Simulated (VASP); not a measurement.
# H4C10N in VASP: single point with PBE+D3(BJ)

Aim: the single point of H4C10N with PBE+D3(BJ).

All numbers are computed with VASP 6.6.1; they aren't measurements. Logs are shortened: lines on timing, memory, paths and dates and some standing lists are left out, and cuts for length are marked.

### 1 The cell of the first run

The cell holds a slab with vacuum, 30 atoms: a = 5.049 Å, b = 5.049 Å, c = 16.165 Å, α = 90.00°, β = 90.00°, γ = 90.00°.

### 2 Single point, PBE+D3(BJ)

Input file INCAR:

```
PREC = Accurate
ENCUT = 520
EDIFF = 1E-6
ISMEAR = 0
SIGMA = 0.02
LREAL = Auto
LASPH = T
NELM = 100
ALGO = Normal
ISIF = 2
LWAVE = F
LCHARG = F
GGA = PE
IVDW = 12
NBANDS = 70
```

Input file KPOINTS:

```
Automatic mesh
0
Gamma
  2 2 1
```

Input file POSCAR:

```
H4C10N
1.0
    5.0487420000      0.0000000000      0.0000000000
    0.0000000000      5.0487420000      0.0000000000
    0.0000000000      0.0000000000     16.1647000000
H C N
8 20 2
Direct
    0.4277867635      0.0000000000      0.0618631957
    0.0722132365      0.0000000000      0.0618631957
    0.9277867635      0.0000000000      0.0618631957
    0.5722132365      0.0000000000      0.0618631957
    0.4277867635      0.5000000000      0.0618631957
    0.0722132365      0.5000000000      0.0618631957
    0.9277867635      0.5000000000      0.0618631957
    0.5722132365      0.5000000000      0.0618631957
    0.2500000990      0.0000000000      0.1011277661
    0.7500000990      0.0000000000      0.1011277661
    0.2500000990      0.5000000000      0.1011277661
    0.7500000990      0.5000000000      0.1011277661
    0.2500000990      0.2500000990      0.1563406682
    0.7500000990      0.2500000990      0.1563406682
    0.2500000990      0.7500000990      0.1563406682
    0.7500000990      0.7500000990      0.1563406682
    0.0000346621      0.2500042585      0.2057931171
    0.4999698935      0.2500026739      0.2057917561
    0.0000243625      0.7499905917      0.2176641076
    0.4999807873      0.7500042585      0.2176623136
    0.0000419907      0.0167108955      0.2695775981
    0.4999580093      0.0167425866      0.2695689991
    0.0000558555      0.4832552347      0.2695722160
    0.4999649418      0.4832756358      0.2695714118
    0.2500151523      0.1127391734      0.3119209141
    0.7499896014      0.1127332314      0.3118292328
    0.2499963357      0.3873176724      0.3119556193
    0.7500244615      0.3872352756      0.3118151280
    0.8184409106      0.6829588440      0.4991903964
    0.6402133442      0.8083080894      0.4946612681
```

Potentials or basis: VASP PAW PBE potentials, release 64 (H, C, N).

Launch:

```
$ cat potpaw_PBE.64/H/POTCAR potpaw_PBE.64/C/POTCAR potpaw_PBE.64/N/POTCAR > POTCAR
$ mpirun -np 1 vasp_std > vasp.out
```

OUTCAR:

```text
PREC = Accurate
   ENCUT = 520
   EDIFF = 1E-6
   ISMEAR = 0
   LREAL = Auto
   LASPH = T
   NELM = 100
   ISIF = 2
   GGA = PE
   IVDW = 12
 IVDW          = 12

 ion  position               nearest neighbor table
   1  0.428  0.000  0.062-   4 0.73   9 1.10
   2  0.072  0.000  0.062-   3 0.73   9 1.10
   3  0.928  0.000  0.062-   2 0.73  10 1.10
   4  0.572  0.000  0.062-   1 0.73  10 1.10
   5  0.428  0.500  0.062-   8 0.73  11 1.10
   6  0.072  0.500  0.062-   7 0.73  11 1.10
   7  0.928  0.500  0.062-   6 0.73  12 1.10
   8  0.572  0.500  0.062-   5 0.73  12 1.10
   9  0.250  0.000  0.101-   1 1.10   2 1.10  15 1.55  13 1.55
  10  0.750  0.000  0.101-   3 1.10   4 1.10  16 1.55  14 1.55
  11  0.250  0.500  0.101-   5 1.10   6 1.10  13 1.55  15 1.55
  12  0.750  0.500  0.101-   7 1.10   8 1.10  14 1.55  16 1.55
  13  0.250  0.250  0.156-  17 1.49  18 1.49  11 1.55   9 1.55
  14  0.750  0.250  0.156-  18 1.49  17 1.49  12 1.55  10 1.55
[... 8 lines left out ...]
  23  0.000  0.483  0.270-  28 1.51  27 1.52  17 1.57  19 1.59
  24  0.500  0.483  0.270-  28 1.52  27 1.52  18 1.57  20 1.59
  25  0.250  0.113  0.312-  27 1.39  22 1.52  21 1.52
  26  0.750  0.113  0.312-  28 1.39  22 1.51  21 1.52
  27  0.250  0.387  0.312-  25 1.39  23 1.52  24 1.52
  28  0.750  0.387  0.312-  26 1.39  23 1.51  24 1.52
  29  0.818  0.683  0.499-  30 1.10
  30  0.640  0.808  0.495-  29 1.10

  LATTYP: Found a simple tetragonal cell.
 ALAT       =     5.0487420000
 C/A-ratio  =     3.2017282721

  Lattice vectors:

 A1 = (   5.0487420000,   0.0000000000,   0.0000000000)
 A2 = (   0.0000000000,   5.0487420000,   0.0000000000)
 A3 = (   0.0000000000,   0.0000000000,  16.1647000000)

Analysis of symmetry for initial positions (statically):
=====================================================================
 Subroutine PRICEL returns:
 Original cell was already a primitive cell.

 Routine SETGRP: Setting up the symmetry group for a
 simple tetragonal supercell.

 Subroutine GETGRP returns: Found  1 space group operations
 (whereof  1 operations were pure point group operations)
 out of a pool of 16 trial point group operations.

The static configuration has the point symmetry C_1 .

Analysis of symmetry for dynamics (positions and initial velocities):
=====================================================================
 Subroutine PRICEL returns:
 Original cell was already a primitive cell.

 Routine SETGRP: Setting up the symmetry group for a
 simple tetragonal supercell.

 Subroutine GETGRP returns: Found  1 space group operations
 (whereof  1 operations were pure point group operations)
 out of a pool of 16 trial point group operations.

The dynamic configuration has the point symmetry C_1 .

 Subroutine INISYM returns: Found  1 space group operations
 (whereof  1 operations are pure point group operations),
 and found     1 'primitive' translations

----------------------------------------------------------------------------------------

                                     Primitive cell

  volume of cell :     412.0349

  direct lattice vectors                    reciprocal lattice vectors
     5.048742000  0.000000000  0.000000000     0.198069143  0.000000000  0.000000000
     0.000000000  5.048742000  0.000000000     0.000000000  0.198069143  0.000000000
     0.000000000  0.000000000 16.164700000     0.000000000  0.000000000  0.061863196

  length of vectors
     5.048742000  5.048742000 16.164700000     0.198069143  0.198069143  0.061863196

  position of ions in fractional coordinates (direct lattice)
     0.427786764  0.000000000  0.061863196
     0.072213236  0.000000000  0.061863196
     0.927786764  0.000000000  0.061863196
     0.572213236  0.000000000  0.061863196
     0.427786764  0.500000000  0.061863196
     0.072213236  0.500000000  0.061863196
[... 22 lines left out ...]
     0.818440911  0.682958844  0.499190396
     0.640213344  0.808308089  0.494661268

  ion indices of the primitive-cell ions
   primitive index   ion index
                 1           1
                 2           2
                 3           3
                 4           4
                 5           5
                 6           6
[... 22 lines left out ...]
                29          29
                30          30

----------------------------------------------------------------------------------------

 KPOINTS: Automatic mesh

Automatic generation of k-mesh.
 Grid dimensions read from file:
 generate k-points for:    2    2    1

 Generating k-lattice:

  Cartesian coordinates                     Fractional coordinates (reciprocal lattice)
     0.099034571  0.000000000  0.000000000     0.500000000  0.000000000  0.000000000
     0.000000000  0.099034571  0.000000000     0.000000000  0.500000000  0.000000000
     0.000000000  0.000000000  0.061863196     0.000000000  0.000000000  1.000000000

  Length of vectors
     0.099034571  0.099034571  0.061863196

  Shift w.r.t. Gamma in fractional coordinates (k-lattice)
     0.000000000  0.000000000  0.000000000

 Subroutine IBZKPT returns following result:
 ===========================================

 Found      4 irreducible k-points:

 Following reciprocal coordinates:
            Coordinates               Weight
  0.000000  0.000000  0.000000      1.000000
  0.500000  0.000000  0.000000      1.000000
  0.000000  0.500000  0.000000      1.000000
  0.500000  0.500000  0.000000      1.000000
   k-points           NKPTS =      4   k-points in BZ     NKDIM =      4   number of bands    NBANDS=     70
   number of dos      NEDOS =    301   number of ions     NIONS =     30
   total plane-waves  NPLWV = 192000
   dimension x,y,z NGX =    40 NGY =   40 NGZ =  120
   dimension x,y,z NGXF=    80 NGYF=   80 NGZF=  240
   ions per type =               8  20   2
   NGX,Y,Z   is equivalent  to a cutoff of  13.17, 13.17, 12.34 a.u.
   NGXF,Y,Z  is equivalent  to a cutoff of  26.34, 26.34, 24.68 a.u.
 SYSTEM =  unknown system
   PREC   = accura    normal or accurate (medium, high low for compatibility)
   ISTART =      0    job   : 0-new  1-cont  2-samecut
   ICHARG =      2    charge: 1-file 2-atom 10-const
   ISPIN  =      1    spin polarized calculation?
   LNONCOLLINEAR =      F non collinear calculations
   LSORBIT =      F    spin-orbit coupling
   LASPH  =      T    aspherical Exc in radial PAW
   ENCUT  =  520.0 eV  38.22 Ry    6.18 a.u.   9.39  9.39 30.06*2*pi/ulx,y,z
   NELM   =    100;   NELMIN=  2; NELMDL= -5     # of ELM steps
   EDIFF  = 0.1E-05   stopping-criterion for ELM
   LREAL  =      T    real-space projection
   EDIFFG = 0.1E-04   stopping-criterion for IOM
   NSW    =      0    number of steps for IOM
[... 5 lines left out ...]
   TEBEG  =    0.0;   TEEND  =   0.0 temperature during run
   PSTRESS=    0.0 pullay stress
   NELECT =      98.0000    total number of electrons
   NUPDOWN=      -1.0000    fix difference up-down
   EMIN   =  10.00;   EMAX   =-10.00  energy-range for DOS
   EFERMI =   0.00;   METHOD = LEGACY
   ISMEAR =     0;   SIGMA  =   0.02  broadening in eV -4-tet -1-fermi 0-gaus
   EFERMI_NEDOS =   21; number of points for ismear=-14 and -15
   IALGO  =     38    algorithm
   IMIX   =      4    mixing-type and parameters
     AMIX     =   0.40;   BMIX     =  1.00
     AMIX_MAG =   1.60;   BMIX_MAG =  1.00
  volume/ion in A,a.u.               =      13.73        92.68
  Fermi-wavevector in a.u.,A,eV,Ry     =   1.014313  1.916775 13.998106  1.028832
  Thomas-Fermi vector in A             =   2.147534
   LORBIT       =      0    0 simple, 1 ext, 2 COOP (PROOUT), +10 PAW based schemes
   GGA     = PE    functional components
   LHFCALC =     F    Hartree Fock is set to
   AEXX    =    0.0000 exact exchange contribution
   IVDW    =    12    specifies the selected vdW correction
   LEPSILON=     F    determine dielectric tensor
   LRPA    =     F    only Hartree local field effects (RPA)
 non-spin polarized calculation
 Gauss-broadening in eV      SIGMA  =   0.02
  energy-cutoff  :      520.00
  volume of cell :      412.03
 maximum number of plane-waves:     11113
 NGX is ok and might be reduce to    40

 number of electron      98.0000003 magnetization

 Free energy of the ion-electron system (eV)
  ---------------------------------------------------
  ext. energy  EPLUGINS =         0.00000000
  ---------------------------------------------------
  free energy    TOTEN  =      -205.78258039 eV

  energy without entropy =     -205.78258039  energy(sigma->0) =     -205.78258039

 E-fermi :   0.8435     XC(G=0):  -5.8698

 val. band max:        0.7319190198   @ k =   0.0000   0.5000   0.0000
 cond. band min:       1.5478462674   @ k =   0.0000   0.5000   0.0000
 fundamental gap:      0.8159272476
 Fermi energy:         0.8435223385

 k-point     1 :       0.0000    0.0000    0.0000
  band No.  band energies     occupation
      1     -22.9951      2.00000
      2     -20.6768      2.00000
      3     -18.4497      2.00000
      4     -16.4045      2.00000
      5     -16.1136      2.00000
      6     -15.8424      2.00000
[... 53 lines left out ...]
     60       5.6153      0.00000
     61       5.7190      0.00000

 k-point     2 :       0.5000    0.0000    0.0000
  band No.  band energies     occupation
      1     -22.9942      2.00000
      2     -19.5378      2.00000
      3     -19.5348      2.00000
      4     -17.3234      2.00000
      5     -17.3209      2.00000
      6     -14.7949      2.00000
[... 53 lines left out ...]
     60       6.4491      0.00000
     61       6.4576      0.00000

 k-point     3 :       0.0000    0.5000    0.0000
  band No.  band energies     occupation
      1     -22.9943      2.00000
      2     -20.2221      2.00000
      3     -18.5895      2.00000
      4     -17.7176      2.00000
      5     -16.0954      2.00000
      6     -15.9707      2.00000
[... 53 lines left out ...]
     60       5.9337      0.00000
     61       6.7458      0.00000

 k-point     4 :       0.5000    0.5000    0.0000
  band No.  band energies     occupation
      1     -22.9935      2.00000
      2     -19.0916      2.00000
      3     -19.0875      2.00000
      4     -17.4563      2.00000
      5     -17.4563      2.00000
      6     -16.6055      2.00000
[... 53 lines left out ...]
     60       6.1043      0.00000
     61       6.1325      0.00000
 [bands above 61 left out]

------------------------ aborting loop because EDIFF is reached ----------------------------------------

 Edisp (eV)   -3.21466

 E8    (eV) :    -0.9201

  FORCE on cell =-STRESS in cart. coord.  units (eV):
  Direction    XX          YY          ZZ          XY          YZ          ZX
  --------------------------------------------------------------------------------------
  -------------------------------------------------------------------------------------
  Total      80.51023    -8.29377    -4.94350    -0.91006    -0.07053     0.09586
  in kB     313.06006   -32.24992   -19.22256    -3.53873    -0.27425     0.37273
  external pressure =       87.20 kB  Pullay stress =        0.00 kB

 VOLUME and BASIS-vectors are now :
 -----------------------------------------------------------------------------
  energy-cutoff  :      520.00
  volume of cell :      412.03
      direct lattice vectors                 reciprocal lattice vectors
     5.048742000  0.000000000  0.000000000     0.198069143  0.000000000  0.000000000
     0.000000000  5.048742000  0.000000000     0.000000000  0.198069143  0.000000000
     0.000000000  0.000000000 16.164700000     0.000000000  0.000000000  0.061863196

 POSITION                                       TOTAL-FORCE (eV/Angst)
 -----------------------------------------------------------------------------------
      2.15978      0.00000      1.00000        -8.940164     -0.059166      0.090942
      0.36459      0.00000      1.00000         8.940179     -0.058988      0.091101
      4.68416      0.00000      1.00000        -8.940224     -0.059138      0.090935
      2.88896      0.00000      1.00000         8.940277     -0.059227      0.091002
      2.15978      2.52437      1.00000        -8.940094      0.059173      0.091071
      0.36459      2.52437      1.00000         8.940316      0.059300      0.090946
[... 22 lines left out ...]
      4.13210      3.44808      8.06926         1.423622     -0.998666      0.116636
      3.23227      4.08094      7.99605        -1.425468      0.999141     -0.114720
 -----------------------------------------------------------------------------------
    total drift:                               -0.000891     -0.002141     -0.036964

  FREE ENERGIE OF THE ION-ELECTRON SYSTEM (eV)
  ---------------------------------------------------
  free  energy   TOTEN  =      -208.9972378702 eV

  energy  without entropy=     -208.9972378702  energy(sigma->0) =     -208.99723787
```

It took 4.2 min on 1 thread of Intel Xeon Platinum 8488C (Sapphire Rapids), shared host; peak memory 0.45 GiB.

Results:

```
Free energy                : -208.9972 eV
Largest force              : 8.941 eV/Å
Band gap on the k mesh     : 0.82 eV
Dispersion energy per atom : -0.107 eV
```

Forces in eV/Å, atoms in the order of the input:
```
H   -8.940 -0.059  0.091
H    8.940 -0.059  0.091
H   -8.940 -0.059  0.091
H    8.940 -0.059  0.091
H   -8.940  0.059  0.091
H    8.940  0.059  0.091
H   -8.940  0.059  0.091
H    8.940  0.059  0.091
C    0.000 -0.192  1.019
C    0.000 -0.191  1.019
C   -0.001  0.192  1.019
C    0.000  0.191  1.019
C    0.000  0.001 -3.654
C    0.000 -0.001 -3.651
C    0.000  0.000  1.200
C    0.000  0.000  1.202
C    0.000  0.000 -0.010
C    0.000  0.000 -0.010
C    0.000  0.000  0.009
C    0.000  0.000  0.009
C    0.001 -0.037 -0.003
C   -0.001 -0.036 -0.004
C    0.001  0.036 -0.003
C   -0.001  0.036 -0.004
C    0.000 -0.055  0.027
C    0.000 -0.054  0.029
C    0.000  0.053  0.029
C   -0.001  0.055  0.029
N    1.424 -0.999  0.117
N   -1.425  0.999 -0.115
```

Levels at points of the mesh, in eV from the valence-band top:
```tsv
k point	band 47	band 48	band 49	band 50	band 51	band 52
(0.00, 0.00, 0.00)	-0.70	-0.63	-0.15	0.92	1.90	2.20
(0.50, 0.00, 0.00)	-2.38	-1.07	-1.05	1.59	1.66	2.60
(0.00, 0.50, 0.00)	-0.57	-0.38	0.00	0.82	1.54	2.60
(0.50, 0.50, 0.00)	-3.14	-0.77	-0.75	1.46	1.53	2.61
```

Caveat: the k points lie up to 0.62 Å⁻¹ apart; the standard files for N, O and F lose accuracy on very short bonds; there is no dipole correction, which matters where the two faces differ.
